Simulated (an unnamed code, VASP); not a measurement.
# Two plane-wave programs on PtS2

```
Pt S
1.0
     3.54320    0.00000    0.00000
    -1.77160    3.06850    0.00000
     0.00000    0.00000   10.07760
Pt S
2 4
Direct
  0.00000 0.00000 0.00000
  0.00000 0.00000 0.50000
  0.33333 0.66667 0.12500
  0.66667 0.33333 0.37500
  0.33333 0.66667 0.62500
  0.66667 0.33333 0.87500
```

Alike in both runs: task single point; functional r2SCAN; k mesh 6 × 6 × 2; occupations gaussian, width 0.05 eV; collinear spin; Hubbard terms Pt d U = 2.5 eV.

```csv
,VASP,unnamed code
version,VASP 6.6.1,unnamed code
potentials or method,"VASP PAW PBE potentials, release 64 (Pt, S)","scalar-relativistic, plane waves, PAW"
plane-wave cutoff (eV),550,500
valence electrons in the cell,44,60
```

|  | VASP | unnamed code | unnamed code less VASP |
| --- | --- | --- | --- |
| gap on the k mesh at the Fermi level (eV) | 0.61 | 0.61 | +0.009 |
| least direct gap on the mesh (eV) | 1.36 | 1.36 | -0.004 |
| pressure (GPa) | -1.3 | 0.3 | +1.68 |
| rms of the force components (eV/Å) | 0.269 | 0.194 | -0.0758 |

VASP's potentials were made for PBE, not for r2SCAN. The programs project onto different local orbitals, so the same U acts differently, and such runs can settle in different states. VASP's potentials hold 44 valence electrons a cell and the unnamed code's 60, so a difference there can come from the potentials and not from the codes. The unnamed code's warnings: seeded moment not kept, specified occupation not kept, stability check not made, symmetry narrowed by occupation matrices.

Neither program's run includes spin-orbit coupling.

Time and hardware:

|  | VASP | unnamed code |
| --- | --- | --- |
| wall time | not given | 24 s |
| run on | 1 core | 8 threads |
| processor | virtual AMD Turin | Arm Neoverse N1 |
| launch command | `mpirun -np 1 vasp_std > vasp.out` | `dft run input.yaml --threads 8 --pin off --max-ram 12288MiB --backend cpu --events-out ev --progress --plain --runs-dir out` |

Each time is that of a single run on a host shared with other jobs, which can slow it. A time includes anything else that the run computed. The unnamed code was a development build. These times show the scale of the cost.
